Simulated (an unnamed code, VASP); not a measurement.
# Two plane-wave programs on HClF2

```
H Cl F
1.0
     3.99475    0.00000    0.00000
     0.00000    3.99475    0.00000
     0.00000    0.00000    4.58086
H Cl F
1 1 2
Direct
  0.50000 0.50000 0.40819
  0.00000 0.00000 0.59564
  0.50000 0.00000 0.53670
  0.00000 0.50000 0.53670
```

Alike in both runs: task relaxation of cell and atoms; functional PBE; dispersion D3(BJ); k mesh 4 × 4 × 4; occupations gaussian, width 0.1 eV; collinear spin.

```csv
,VASP,unnamed code
version,VASP 6.6.1,unnamed code
potentials or method,"VASP PAW PBE potentials, release 64 (H, Cl, F), cutoff 600 eV","scalar-relativistic, plane waves, PAW"
valence electrons in the cell,22,22
```

```csv
,VASP,unnamed code,unnamed code less VASP
"gap on the k mesh at the Fermi level, each at its own relaxed structure (eV)",none,none,-
net moment per atom (μB),0.25,0.25,0.000
size of the moment on the site where the two differ most (μB),0.24,0.42,+0.179
relaxed volume (Å³/atom),15.50,16.75,+1.253
relaxed length of the cell vector where the two differ most in proportion (Å),3.533,3.826,+0.2929
```

Site moments also hang on the region over which each program counts them. A gap of «none» marks a metal or a gap that the smearing closes. One of these differences is far larger than is usual between the two programs; its cause wasn't traced.

The k mesh is coarse, so the values compare programs but aren't converged. Noted on VASP's run: the volume moved by over 15 %.

How long it took:

|  | VASP | unnamed code |
| --- | --- | --- |
| wall time | not given | 40 s |
| run on | 1 core | 1 thread |
| processor | virtual AMD Turin | Arm Neoverse V2 |
| launch command | `mpirun -np 1 vasp_std > vasp.out` | `dft run input.yaml --threads 1 --pin off --max-ram 2560MiB --backend cpu --events-out ev --progress --plain --runs-dir out` |

Each run was timed once on a host shared with other jobs, which can slow it. The unnamed code's time covers its whole relaxation, of 8 steps. The unnamed code was a development build. These times show the scale of the cost.
